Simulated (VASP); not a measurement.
Write the native input for VASP 6.6.1 that does the following.

```yaml
Task: single point
Functional: PBE
Potentials_or_basis: VASP PAW PBE potentials, release 64 (Si)
Cutoff: 500 eV
k_mesh: 13 × 13 × 7
Occupations: gaussian, width 0.1 eV
Spin: no spin polarisation
Dipole_correction: no
Further_INCAR_settings: ALGO = Normal; EDIFF = 1e-06; NBANDS = 11
```

The structure of Si lies in POSCAR:

```
Si
1.0
    2.3420460261      0.0000000000      0.0000000000
   -1.1710230131      2.0282712722      0.0000000000
    0.0000000000      0.0000000000      3.9787950493
Si
2
Direct
    0.3333333333      0.6666666667      0.2500000000
    0.6666666667      0.3333333333      0.7500000000
```

This isn't the form of Si at room conditions, which is diamond.

These files were run (other wordings do the same):

INCAR

```
PREC = Accurate ; ENCUT = 500
EDIFF = 1E-6 ; ISMEAR = 0
SIGMA = 0.1 ; LREAL = F
LASPH = T ; NELM = 120
ALGO = Normal ; ISIF = 2
LWAVE = F ; LCHARG = F
GGA = PE ; NBANDS = 11
GGA_COMPAT = F
```

KPOINTS

```
regular mesh
0
Gamma
  13 13 7
```

Potentials or basis: VASP PAW PBE potentials, release 64 (Si).

Command:

```console
$ cat potpaw_PBE.64/Si/POTCAR > POTCAR
$ mpirun -np 1 vasp_std > vasp.out
```

Results of the run:

The pressure is 95.3 GPa and the band gap on the k mesh is zero (bands 4 and 5 overlap by 15.49 eV).

Caveat: the cell stands under pressure.

Wall time 8.4 s on 1 thread of AMD EPYC 7R13 Processor (Zen 3), with other jobs on the host, peak memory 0.1 GiB.
